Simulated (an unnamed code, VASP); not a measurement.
Two plane-wave programs on MgO

The input INCAR:

```
PREC = Accurate
ENCUT = 520
EDIFF = 1E-6
ISMEAR = 0
SIGMA = 0.02
LREAL = F
LASPH = T
NELM = 120
ALGO = Normal
ISIF = 2
LWAVE = F
LCHARG = F
LDIPOL = T
IDIPOL = 3
DIPOL = 0.5 0.5 0.500
GGA = PE
IVDW = 12
NBANDS = 11
GGA_COMPAT = F
NELMDL = -8
```

The input KPOINTS:

```
regular mesh
0
Gamma
  9 9 1
```

POSCAR

```
MgO
1.0
    3.2570000000      0.0000000000      0.0000000000
   -1.6285000000      2.8206447401      0.0000000000
    0.0000000000      0.0000000000     28.0000000000
Mg O
1 1
Direct
    0.3333333333      0.6666666667      0.5153035714
    0.6666666667      0.3333333333      0.4846964286
```

Input for the unnamed code:

```yaml
crystal:
  lattice:
    - [3.257, 0.0, 0.0]
    - [-1.6285, 2.8206447401, 0.0]
    - [0.0, 0.0, 28.0]
  atoms:
    - { symbol: Mg, position: [0.3333333333, 0.6666666667, 0.5153035714] }
    - { symbol: O, position: [0.6666666667, 0.3333333333, 0.4846964286] }
  periodic: [true, true, false]
basis:
  ecutwfc: 420
kpoints:
  mp_grid: { grid: [9, 9, 1] }
hamiltonian:
  xc: pbe
  dispersion: d3bj
scf:
  occupations: { method: gaussian, width: 0.02 }
output:
  forces: true
  stress: true
  eigenvalues: true
```

Alike in both runs: task single point; functional PBE; dispersion D3(BJ); k mesh 9 × 9 × 1; occupations gaussian, width 0.02 eV; no spin polarisation.

|  | VASP | unnamed code |
| --- | --- | --- |
| version | VASP 6.6.1 | unnamed code |
| potentials or method | VASP PAW PBE potentials, release 64 (Mg, O) | scalar-relativistic, plane waves, PAW |
| plane-wave cutoff (eV) | 520 | 420 |
| valence electrons in the cell | 8 | 16 |

The unnamed code gave:

| Item | Value |
| --- | --- |
| gap on the k mesh at the Fermi level (eV) | 0.55 |
| least direct gap on the mesh (eV) | 0.55 |
| rms of the force components (eV/Å) | 2.275 |

Task: Which values does VASP return?

Result: gap on the k mesh at the Fermi level (eV): 0.54; least direct gap on the mesh (eV): 0.54; rms of the force components (eV/Å): 2.288.

Atom by atom the forces differ by 0.013 eV/Å (rms over components). VASP's potentials hold 8 valence electrons a cell and the unnamed code's 16, so a difference there can come from the potentials and not from the codes.

Run times:

- unnamed code: 6.7 s of wall time on 1 thread of an Arm Neoverse N1, started by `dft run input.yaml --threads 1 --pin off --max-ram 3072MiB --backend cpu --events-out ev --progress --plain --runs-dir out`.

Each time is that of a single run on a host shared with other jobs, which can slow it. A time includes anything else that the run computed. The unnamed code was a development build. These times show the scale of the cost.
